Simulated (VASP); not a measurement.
# Al (I4/mmm) in VASP: further runs, part 2 of 2

VASP 6.6.1.

## (3) Single point, r2SCAN

POSCAR

```
Al
1.0
    0.0000000000      2.1366492832      1.8161518907
    2.1366492832      0.0000000000      1.8161518907
    2.1366492832      2.1366492832      0.0000000000
Al
1
Direct
    0.0000000000      0.0000000000      0.0000000000
```

INCAR.step1

```
SYSTEM = Al
ALGO = Normal ; EDIFF = 1E-4
ENCUT = 520 ; GGA = PE
ISMEAR = 0 ; LASPH = .TRUE.
LCHARG = .FALSE. ; LREAL = .FALSE.
LWAVE = .TRUE. ; NBANDS = 8
NELM = 60 ; PREC = Accurate
SIGMA = 0.2
```

INCAR.step2

```
SYSTEM = Al
ALGO = Normal ; EDIFF = 1E-6
ENCUT = 520 ; ISIF = 2
ISMEAR = 0 ; ISTART = 1
LASPH = .TRUE. ; LCHARG = .FALSE.
LMIXTAU = .TRUE. ; LREAL = .FALSE.
LWAVE = .FALSE. ; METAGGA = R2SCAN
NBANDS = 8 ; NELM = 60
PREC = Accurate ; SIGMA = 0.2
```

KPOINTS

```
k-points
0
G
  22 22 22
  0 0 0
```

Potentials or basis: VASP PAW PBE potentials, release 64 (Al).

On the command line:

```sh
> cat potpaw_PBE.64/Al/POTCAR > POTCAR
> cp INCAR.step1 INCAR
> mpirun -np 1 vasp_std > vasp.out
> cp INCAR.step2 INCAR
> mpirun -np 1 vasp_std > vasp.out
```

Run time: 3.9 min. Hardware: 1 thread of AMD EPYC 9R45 (Zen 5), shared host; peak memory 0.18 GiB.

It converged, with:

| Item | Value |
| --- | --- |
| Free energy | -6.6819 eV |
| Pressure | -2.6 GPa |
| Band gap on the k mesh | zero (an odd number of electrons rules out a gap without spin polarisation) |

Stress tensor (GPa, compression positive):
```
-5.30  0.00  0.00
 0.00 -5.30  0.00
 0.00  0.00  2.67
```

Levels at points of the mesh, in eV from the Fermi level:
| k point | band 1 | band 2 | band 3 | band 4 | band 5 |
| --- | --- | --- | --- | --- | --- |
| (0.00, 0.00, 0.00) | -11.78 | 13.14 | 13.14 | 14.84 | 15.06 |
| (0.50, 0.00, 0.00) | -4.89 | -4.38 | 10.30 | 10.39 | 12.26 |
| (0.50, 0.50, 0.00) | -1.11 | 0.74 | 4.01 | 4.01 | 4.23 |
| (0.50, 0.00, 0.50) | -3.91 | -2.75 | 6.54 | 6.87 | 7.87 |

Caveat: the stress differs along the axes, from -5 to 3 GPa; the PAW data sets were made with another functional, which shifts forces and pressure a little.

## (4) Single point, r2SCAN

POSCAR

```
Al
1.0
    0.0000000000      1.9046381017      2.2855657221
    1.9046381017      0.0000000000      2.2855657221
    1.9046381017      1.9046381017      0.0000000000
Al
1
Direct
    0.0000000000      0.0000000000      0.0000000000
```

INCAR.step1

```
SYSTEM = Al
ALGO = Normal
EDIFF = 1E-4
ENCUT = 520
GGA = PE
ISMEAR = 0
LASPH = .TRUE.
LCHARG = .FALSE.
LREAL = .FALSE.
LWAVE = .TRUE.
NBANDS = 8
NELM = 60
PREC = Accurate
SIGMA = 0.2
```

INCAR.step2

```
SYSTEM = Al
ALGO = Normal
EDIFF = 1E-7
ENCUT = 520
ISIF = 2
ISMEAR = 0
ISTART = 1
LASPH = .TRUE.
LCHARG = .TRUE.
LELF = .TRUE.
LMIXTAU = .TRUE.
LREAL = .FALSE.
LVHAR = .TRUE.
LWAVE = .FALSE.
METAGGA = R2SCAN
NBANDS = 8
NELM = 60
PREC = Accurate
SIGMA = 0.2
```

KPOINTS is that of step 3.

Potentials or basis: VASP PAW PBE potentials, release 64 (Al).

On the command line:

```sh
> cat potpaw_PBE.64/Al/POTCAR > POTCAR
> cp INCAR.step1 INCAR
> mpirun -np 1 vasp_std > vasp.out
> cp INCAR.step2 INCAR
> mpirun -np 1 vasp_std > vasp.out
```

OUTCAR:

```text
SYSTEM = Al
   EDIFF = 1E-7
   ENCUT = 520
   ISIF = 2
   ISMEAR = 0
   ISTART = 1
   LASPH = .TRUE.
   LREAL = .FALSE.
   METAGGA = R2SCAN
   NELM = 60
   PREC = Accurate

 ion  position               nearest neighbor table
   1  0.000  0.000  0.000-

  LATTYP: Found a body centered tetragonal cell.
 ALAT       =     2.6935650348
 C/A-ratio  =     1.6970562749

  Lattice vectors:

 A1 = (  -1.9046381017,   0.0000000000,   2.2855657221)
 A2 = (   1.9046381017,   0.0000000000,   2.2855657221)
 A3 = (   0.0000000000,   1.9046381017,  -2.2855657221)

Analysis of symmetry for initial positions (statically):
=====================================================================
 Subroutine PRICEL returns:
 Original cell was already a primitive cell.

 Routine SETGRP: Setting up the symmetry group for a
 body centered tetragonal supercell.

 Subroutine GETGRP returns: Found 16 space group operations
 (whereof 16 operations were pure point group operations)
 out of a pool of 16 trial point group operations.

The static configuration has the point symmetry D_4h.

[... 162 lines left out ...]
 cond. band min:       7.9108438854   @ k =  -0.0909   0.5000   0.4091
 fundamental gap:      0.0120928957
 Fermi energy:         7.9053810323

 k-point     1 :       0.0000    0.0000    0.0000
  band No.  band energies     occupation
      1      -3.8484      2.00000
      2      20.1721      0.00000
      3      22.4535      0.00000
      4      22.4535      0.00000
      5      22.9809      0.00000
      6      23.1696      0.00000
      7      23.1830      0.00000
      8      23.1831      0.00000
[... 243 lines left out ...]
 k-point    24 :      -0.4545    0.0455    0.0000
  band No.  band energies     occupation
      1       2.6569      2.00000
      2       4.0740      2.00000
      3      15.4556      0.00000
      4      18.8909      0.00000
      5      22.0505      0.00000
      6      23.3100      0.00000
      7      25.0764      0.00000
      8      26.0527      0.00000

 [... further k-points ...]

------------------------ aborting loop because EDIFF is reached ----------------------------------------

  FORCE on cell =-STRESS in cart. coord.  units (eV):
  Direction    XX          YY          ZZ          XY          YZ          ZX
  --------------------------------------------------------------------------------------
  -------------------------------------------------------------------------------------
  Total        0.4044614      0.4044614     -1.0779553      0.0000000     -0.0000000     -0.0000000
  in kB       39.0786012     39.0786012   -104.1508216      0.0000000     -0.0000000     -0.0000000
  external PRESSURE =      -8.6645397 kB  Pullay stress =       0.0000000 kB

 VOLUME and BASIS-vectors are now :
 -----------------------------------------------------------------------------
  energy-cutoff  :      520.00
  volume of cell :       16.58
      direct lattice vectors                 reciprocal lattice vectors
     0.000000000  1.904638102  2.285565722    -0.262517063  0.262517063  0.218764219
     1.904638102  0.000000000  2.285565722     0.262517063 -0.262517063  0.218764219
     1.904638102  1.904638102  0.000000000     0.262517063  0.262517063 -0.218764219

 POSITION                                       TOTAL-FORCE (eV/Angst)
 -----------------------------------------------------------------------------------
      0.00000      0.00000      0.00000         0.000000     -0.000000      0.000000
 -----------------------------------------------------------------------------------
    total drift:                               -0.000000      0.000000      0.000000

  FREE ENERGIE OF THE ION-ELECTRON SYSTEM (eV)
  ---------------------------------------------------
  free  energy   TOTEN  =        -6.6503356741 eV

  energy  without entropy=       -6.6423126542  energy(sigma->0) =       -6.64632416
```

Run time: 4.3 min. Hardware: 1 thread of AMD EPYC 9R45 (Zen 5), shared host; peak memory 0.18 GiB.

Results:

| Item | Value |
| --- | --- |
| Free energy | -6.6503 eV |
| Pressure | -0.9 GPa |
| Band gap on the k mesh | zero (an odd number of electrons rules out a gap without spin polarisation) |

Stress tensor (GPa, compression positive):
```
  3.91   0.00   0.00
  0.00   3.91   0.00
  0.00   0.00 -10.42
```

Caveat: the stress differs along the axes, from -10 to 4 GPa; the PAW data sets were made with another functional, which shifts forces and pressure a little.

## (5) Summary

| cell | gap on the mesh (eV) | pressure (GPa) |
| --- | --- | --- |
| a = 3.123, b = 3.123, c = 2.550 Å, angles 65.9, 65.9, 48.2°, 1 atom | none | 6.3 |
| a = 2.804, b = 2.804, c = 3.022 Å, angles 57.4, 57.4, 65.2°, 1 atom | none | -2.6 |
| a = 2.975, b = 2.975, c = 2.694 Å, angles 63.1, 63.1, 53.8°, 1 atom | none | -0.9 |

Alike in all rows: task single point; level r2SCAN; potentials or basis VASP PAW PBE potentials, release 64 (Al); no spin polarisation; k mesh 22 × 22 × 22; cutoff (eV) 520; smearing gaussian 0.2 eV.

Caveats: the PAW data sets were made with another functional, which shifts forces and pressure a little; the stress differs along the axes, from -15 to 17 GPa (at least some runs); the stress differs along the axes, from -5 to 3 GPa (at least some runs); the stress differs along the axes, from -10 to 4 GPa (at least some runs).

Absolute energies hang on the potentials; compare differences alone.
